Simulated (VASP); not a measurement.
Write the native input for VASP 6.6.1 that does the following.

```
Task                   : relaxation of cell and atoms
Functional             : PBE
Potentials or basis    : VASP PAW PBE potentials, release 64 (K_sv, Cl)
Cutoff                 : 600 eV
k mesh                 : 12 × 12 × 12
Occupations            : gaussian, width 0.1 eV
Spin                   : no spin polarisation
Dipole correction      : no
Further INCAR settings : ALGO = Normal; EDIFF = 1e-06; IBRION = 2; EDIFFG = -0.01; NSW = 100; ISIF = 3
```

The structure of KCl2 lies in POSCAR:

```
KCl2
1.0
    2.7839420047      1.6073096658      3.5051552141
   -2.7839420047      1.6073096658      3.5051552141
    0.0000000000     -3.2146193316      3.5051552141
K Cl
1 2
Direct
    0.5000000000      0.5000000000      0.5000000000
    0.8139247173      0.8139247173      0.8139247173
    0.1860752827      0.1860752827      0.1860752827
```

The cell was generated, and may not be a known phase.

One way to write it, as run:

INCAR

```
SYSTEM = KCl2
ALGO = Normal
EDIFF = 1E-6
EDIFFG = -0.01
ENCUT = 600
GGA = PE
IBRION = 2
ISIF = 3
ISMEAR = 0
LASPH = .True.
LCHARG = .False.
LREAL = .False.
LWAVE = .False.
NELM = 60
NSW = 100
PREC = Accurate
SIGMA = 0.1
```

KPOINTS

```
k-points
0
Gamma
  12 12 12
  0 0 0
```

Potentials or basis: VASP PAW PBE potentials, release 64 (K_sv, Cl).

Launch:

```console
$ cat potpaw_PBE.64/K_sv/POTCAR potpaw_PBE.64/Cl/POTCAR > POTCAR
$ mpirun -np 1 vasp_std > vasp.out
```

Results of the run:

```yaml
Relaxed_volume: 31.33 Å³/atom
Relaxed_cell: a = 4.760 Å, b = 4.760 Å, c = 4.760 Å, α = 71.40°, β = 71.40°, γ = 71.40°
Space_group_after_relaxing_to_0.1_Å: R-3m (No. 166)
Energy_gained_by_relaxing: 0.1 meV/atom
Ionic_steps: 5
Pressure_after_relaxing: 0.0 GPa
Largest_force_after_relaxing: 0.006 eV/Å
Band_gap_on_the_k_mesh: zero (an odd number of electrons rules out a gap without spin polarisation)
```

Caveat: an odd number of electrons without spin polarisation forces a metal; a magnetic or distorted state may lie lower.

It took 5.8 min on 1 thread of Intel(R) Xeon(R) 6975P-C (Granite Rapids), on a shared host, peak memory 0.48 GiB.
